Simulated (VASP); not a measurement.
# Yb (Im-3m) in VASP: a series of runs

The runs below take Yb through single point, with r2SCAN.

All numbers are computed with VASP 6.6.1; they aren't measurements. Logs are shortened: lines on timing, memory, paths and dates and some standing lists are left out, and cuts for length are marked.

**1. The cell of the first run**

It takes space group Im-3m (No. 229, cubic). Conventional cell: a = 4.131 Å, b = 4.131 Å, c = 4.131 Å, α = 90.00°, β = 90.00°, γ = 90.00°. Yb (site symmetry m-3m) has 14 Yb at 3.58 to 4.13 Å within 4.7 Å.

This isn't the form of Yb at room conditions, which is fcc.

**2. Single point, r2SCAN (35.25 Å³/atom)**

POSCAR

```
Yb
1.0
   -2.0654962595      2.0654962595      2.0654962595
    2.0654962595     -2.0654962595      2.0654962595
    2.0654962595      2.0654962595     -2.0654962595
Yb
1
Direct
    0.0000000000      0.0000000000      0.0000000000
```

INCAR.step1

```
ALGO     = Normal         # electronic algorithm
EDIFF    = 1E-4           # SCF threshold, eV
ENCUT    = 520            # plane-wave cutoff, eV
GGA      = PE             # functional
ISMEAR   = -1             # smearing method
LASPH    = T              # aspherical terms in the spheres
LCHARG   = F              # write CHGCAR
LREAL    = F              # projectors in reciprocal space
LWAVE    = T              # write WAVECAR
NBANDS   = 18             # bands
NELM     = 80             # most SCF steps
PREC     = Accurate       # precision mode
SIGMA    = 0.1            # smearing width, eV
```

INCAR.step2

```
ALGO     = Normal         # electronic algorithm
EDIFF    = 1E-6           # SCF threshold, eV
ENCUT    = 520            # plane-wave cutoff, eV
ISIF     = 2              # what is computed and relaxed
ISMEAR   = -1             # smearing method
ISTART   = 1            
LASPH    = T              # aspherical terms in the spheres
LCHARG   = T              # write CHGCAR
LELF     = T              # ELF
LMIXTAU  = T            
LREAL    = F              # projectors in reciprocal space
LVHAR    = T            
LWAVE    = F              # write WAVECAR
METAGGA  = R2SCAN         # meta-GGA
NBANDS   = 18             # bands
NELM     = 80             # most SCF steps
PREC     = Accurate       # precision mode
SIGMA    = 0.1            # smearing width, eV
```

KPOINTS

```
k-points
0
Gamma
  12 12 12
```

Potentials or basis: VASP PAW PBE potentials, release 64 (Yb).

Launch:

```
cat potpaw_PBE.64/Yb/POTCAR > POTCAR
cp INCAR.step1 INCAR
mpirun -np 1 vasp_std > vasp.out
cp INCAR.step2 INCAR
mpirun -np 1 vasp_std > vasp.out
```

OUTCAR:

```text
EDIFF = 1E-6
   ENCUT = 520
   ISIF = 2
   ISMEAR = -1
   ISTART = 1
   LASPH = T
   LREAL = F
   METAGGA = R2SCAN
   NELM = 80
   PREC = Accurate

 ion  position               nearest neighbor table
   1  0.000  0.000  0.000-

  LATTYP: Found a body centered cubic cell.
 ALAT       =     4.1309925190

  Lattice vectors:

 A1 = (  -2.0654962595,   2.0654962595,   2.0654962595)
 A2 = (   2.0654962595,  -2.0654962595,   2.0654962595)
 A3 = (   2.0654962595,   2.0654962595,  -2.0654962595)

Analysis of symmetry for initial positions (statically):
=====================================================================
 Subroutine PRICEL returns:
 Original cell was already a primitive cell.

 Routine SETGRP: Setting up the symmetry group for a
 body centered cubic supercell.

 Subroutine GETGRP returns: Found 48 space group operations
 (whereof 48 operations were pure point group operations)
 out of a pool of 48 trial point group operations.

The static configuration has the point symmetry O_h .

Analysis of symmetry for dynamics (positions and initial velocities):
=====================================================================
 Subroutine PRICEL returns:
 Original cell was already a primitive cell.

 Routine SETGRP: Setting up the symmetry group for a
 body centered cubic supercell.

 Subroutine GETGRP returns: Found 48 space group operations
 (whereof 48 operations were pure point group operations)
 out of a pool of 48 trial point group operations.

The dynamic configuration has the point symmetry O_h .

 Subroutine INISYM returns: Found 48 space group operations
 (whereof 48 operations are pure point group operations),
 and found     1 'primitive' translations

----------------------------------------------------------------------------------------

                                     Primitive cell

  volume of cell :      35.2479

  direct lattice vectors                    reciprocal lattice vectors
    -2.065496260  2.065496260  2.065496260     0.000000000  0.242072576  0.242072576
     2.065496260 -2.065496260  2.065496260     0.242072576  0.000000000  0.242072576
     2.065496260  2.065496260 -2.065496260     0.242072576  0.242072576  0.000000000

  length of vectors
     3.577544464  3.577544464  3.577544464     0.342342320  0.342342320  0.342342320

  position of ions in fractional coordinates (direct lattice)
     0.000000000  0.000000000  0.000000000

  ion indices of the primitive-cell ions
   primitive index   ion index
                 1           1

----------------------------------------------------------------------------------------

 KPOINTS: k-points

Automatic generation of k-mesh.
 Grid dimensions read from file:
 generate k-points for:   12   12   12

 Generating k-lattice:

  Cartesian coordinates                     Fractional coordinates (reciprocal lattice)
     0.000000000  0.020172715  0.020172715     0.083333333  0.000000000  0.000000000
     0.020172715  0.000000000  0.020172715     0.000000000  0.083333333  0.000000000
     0.020172715  0.020172715  0.000000000     0.000000000  0.000000000  0.083333333

  Length of vectors
     0.028528527  0.028528527  0.028528527

  Shift w.r.t. Gamma in fractional coordinates (k-lattice)
     0.000000000  0.000000000  0.000000000

 Subroutine IBZKPT returns following result:
 ===========================================

 Found     72 irreducible k-points:

 Following reciprocal coordinates:
            Coordinates               Weight
  0.000000  0.000000  0.000000      1.000000
  0.083333  0.000000  0.000000     12.000000
  0.166667  0.000000  0.000000     12.000000
  0.250000  0.000000  0.000000     12.000000
  0.333333  0.000000  0.000000     12.000000
  0.416667  0.000000  0.000000     12.000000
[... 16 lines left out ...]
  0.333333  0.083333  0.083333     24.000000
  0.416667  0.083333  0.083333     12.000000
 [... further k-points ...]
   k-points           NKPTS =     72   k-points in BZ     NKDIM =     72   number of bands    NBANDS=     18
   number of dos      NEDOS =    301   number of ions     NIONS =      1
   total plane-waves  NPLWV =  21952
   dimension x,y,z NGX =    28 NGY =   28 NGZ =   28
   dimension x,y,z NGXF=    56 NGYF=   56 NGZF=   56
   ions per type =               1
   NGX,Y,Z   is equivalent  to a cutoff of  13.01, 13.01, 13.01 a.u.
   NGXF,Y,Z  is equivalent  to a cutoff of  26.02, 26.02, 26.02 a.u.
 SYSTEM =  unknown system
   PREC   = accura    normal or accurate (medium, high low for compatibility)
   ISTART =      1    job   : 0-new  1-cont  2-samecut
   ICHARG =      0    charge: 1-file 2-atom 10-const
   ISPIN  =      1    spin polarized calculation?
   LNONCOLLINEAR =      F non collinear calculations
   LSORBIT =      F    spin-orbit coupling
   LASPH  =      T    aspherical Exc in radial PAW
   ENCUT  =  520.0 eV  38.22 Ry    6.18 a.u.   6.65  6.65  6.65*2*pi/ulx,y,z
   NELM   =     80;   NELMIN=  2; NELMDL=  0     # of ELM steps
   EDIFF  = 0.1E-05   stopping-criterion for ELM
   LREAL  =      F    real-space projection
[... 7 lines left out ...]
   TEBEG  =    0.0;   TEEND  =   0.0 temperature during run
   PSTRESS=    0.0 pullay stress
   NELECT =      24.0000    total number of electrons
   NUPDOWN=      -1.0000    fix difference up-down
   EMIN   =  10.00;   EMAX   =-10.00  energy-range for DOS
   EFERMI =   0.00;   METHOD = LEGACY
   ISMEAR =    -1;   SIGMA  =   0.10  broadening in eV -4-tet -1-fermi 0-gaus
   EFERMI_NEDOS =   21; number of points for ismear=-14 and -15
   IALGO  =     38    algorithm
   IMIX   =      4    mixing-type and parameters
     AMIX     =   0.40;   BMIX     =  1.00
     AMIX_MAG =   1.60;   BMIX_MAG =  1.00
  volume/ion in A,a.u.               =      35.25       237.86
  Fermi-wavevector in a.u.,A,eV,Ry     =   1.440238  2.721655 28.222355  2.074285
  Thomas-Fermi vector in A             =   2.559004
   LORBIT       =      0    0 simple, 1 ext, 2 COOP (PROOUT), +10 PAW based schemes
   METAGGA = R2SCAN    functional components
   LHFCALC =     F    Hartree Fock is set to
   AEXX    =    0.0000 exact exchange contribution
   IVDW    =     0    specifies the selected vdW correction
   LEPSILON=     F    determine dielectric tensor
   LRPA    =     F    only Hartree local field effects (RPA)
 non-spin polarized calculation
  energy-cutoff  :      520.00
  volume of cell :       35.25
 maximum number of plane-waves:       968
   NGX = 13   NGY = 13   NGZ = 13

 number of electron      23.9999989 magnetization

 Free energy of the ion-electron system (eV)
  ---------------------------------------------------
  ext. energy  EPLUGINS =         0.00000000
  ---------------------------------------------------
  free energy    TOTEN  =       -35.58615080 eV

  energy without entropy =      -35.49929674  energy(sigma->0) =      -35.54272377

 E-fermi :   1.5957     XC(G=0): -10.2241

 val. band max:        1.5902024208   @ k =   0.2500   0.2500   0.1667
 cond. band min:       1.6109446717   @ k =  -0.4167  -0.4167   0.1667
 fundamental gap:      0.0207422509
 Fermi energy:         1.5956786021

 k-point     1 :       0.0000    0.0000    0.0000
  band No.  band energies     occupation
      1     -51.8336      2.00000
      2     -23.3648      2.00000
      3     -23.3648      2.00000
      4     -23.3647      2.00000
      5      -3.8050      2.00000
      6       1.0367      1.99256
[... 10 lines left out ...]
     17       6.7428      0.00000
     18      12.9520      0.00000

 k-point     2 :       0.0833    0.0000    0.0000
  band No.  band energies     occupation
      1     -51.8322      2.00000
      2     -23.3901      2.00000
      3     -23.3727      2.00000
      4     -23.3649      2.00000
      5      -3.6250      2.00000
      6       1.0375      1.99250
[... 10 lines left out ...]
     17       6.7383      0.00000
     18      13.1417      0.00000

 k-point     3 :       0.1667    0.0000    0.0000
  band No.  band energies     occupation
      1     -51.8284      2.00000
      2     -23.4586      2.00000
      3     -23.3943      2.00000
      4     -23.3652      2.00000
      5      -3.1054      2.00000
      6       1.0403      1.99229
[... 10 lines left out ...]
     17       6.7570      0.00000
     18      13.4109      0.00000

 k-point     4 :       0.2500    0.0000    0.0000
  band No.  band energies     occupation
      1     -51.8232      2.00000
      2     -23.5502      2.00000
      3     -23.4236      2.00000
      4     -23.3656      2.00000
      5      -2.3100      2.00000
      6       1.0416      1.99219
[... 10 lines left out ...]
     17       6.8605      0.00000
     18      12.8424      0.00000

 k-point     5 :       0.3333    0.0000    0.0000
  band No.  band energies     occupation
      1     -51.8180      2.00000
      2     -23.6397      2.00000
      3     -23.4527      2.00000
      4     -23.3660      2.00000
      5      -1.3610      2.00000
      6       1.0346      1.99271
[... 10 lines left out ...]
     17       7.5182      0.00000
     18      11.6744      0.00000

 k-point     6 :       0.4167    0.0000    0.0000
  band No.  band energies     occupation
      1     -51.8142      2.00000
      2     -23.7040      2.00000
      3     -23.4739      2.00000
      4     -23.3663      2.00000
      5      -0.4858      2.00000
      6       1.0269      1.99325
[... 307 lines left out ...]
 k-point    21 :       0.1667    0.0833    0.0833
  band No.  band energies     occupation
      1     -51.8217      2.00000
      2     -23.5771      2.00000
      3     -23.4152      2.00000
      4     -23.3852      2.00000
      5      -1.9957      2.00000
      6       1.0490      1.99158
[... 10 lines left out ...]
     17       6.9361      0.00000
     18      12.9640      0.00000

 k-point    22 :       0.2500    0.0833    0.0833
  band No.  band energies     occupation
      1     -51.8171      2.00000
      2     -23.6423      2.00000
      3     -23.4543      2.00000
      4     -23.3875      2.00000
      5      -1.0505      2.00000
      6       1.0422      1.99213
[... 10 lines left out ...]
     17       7.9048      0.00000
     18      11.1176      0.00000

 k-point    23 :       0.3333    0.0833    0.0833
  band No.  band energies     occupation
      1     -51.8137      2.00000
      2     -23.6867      2.00000
      3     -23.4854      2.00000
      4     -23.3891      2.00000
      5      -0.1528      2.00000
      6       1.0345      1.99271
[... 10 lines left out ...]
     17       8.8343      0.00000
     18       9.9811      0.00000

 k-point    24 :       0.4167    0.0833    0.0833
  band No.  band energies     occupation
      1     -51.8125      2.00000
      2     -23.7024      2.00000
      3     -23.4972      2.00000
      4     -23.3898      2.00000
      5       0.2702      2.00000
      6       1.0257      1.99333
[... 10 lines left out ...]
     17       9.2363      0.00000
     18       9.7096      0.00000

 [... further k-points ...]

------------------------ aborting loop because EDIFF is reached ----------------------------------------

  FORCE on cell =-STRESS in cart. coord.  units (eV):
  Direction    XX          YY          ZZ          XY          YZ          ZX
  --------------------------------------------------------------------------------------
  -------------------------------------------------------------------------------------
  Total       -0.1236380     -0.1236380     -0.1236380      0.0000000      0.0000000     -0.0000000
  in kB       -5.6199077     -5.6199077     -5.6199077      0.0000000      0.0000000     -0.0000000
  external PRESSURE =      -5.6199077 kB  Pullay stress =       0.0000000 kB

 VOLUME and BASIS-vectors are now :
 -----------------------------------------------------------------------------
  energy-cutoff  :      520.00
  volume of cell :       35.25
      direct lattice vectors                 reciprocal lattice vectors
    -2.065496260  2.065496260  2.065496260     0.000000000  0.242072576  0.242072576
     2.065496260 -2.065496260  2.065496260     0.242072576  0.000000000  0.242072576
     2.065496260  2.065496260 -2.065496260     0.242072576  0.242072576  0.000000000

 POSITION                                       TOTAL-FORCE (eV/Angst)
 -----------------------------------------------------------------------------------
      0.00000      0.00000      0.00000         0.000000      0.000000      0.000000
 -----------------------------------------------------------------------------------
    total drift:                                0.000000     -0.000000     -0.000000

  FREE ENERGIE OF THE ION-ELECTRON SYSTEM (eV)
  ---------------------------------------------------
  free  energy   TOTEN  =       -35.5861507984 eV

  energy  without entropy=      -35.4992967402  energy(sigma->0) =      -35.54272377
```

Run time: 2.2 min. Hardware: 1 thread of Intel Xeon 6975P-C (Granite Rapids), shared host; peak memory 0.2 GiB.

Results:

| Item | Value |
| --- | --- |
| Free energy | -35.5862 eV |
| Pressure | -0.6 GPa |
| Band gap on the k mesh | zero (bands 12 and 13 overlap by 0.80 eV) |

Caveat: the PAW data sets were made with another functional, which shifts forces and pressure a little; spin-orbit coupling is left out, which moves the levels of the heavy elements.

(Continued in part 2 of 2.)

The gap in the log of VASP goes by the Fermi energy; the results here count the filled bands.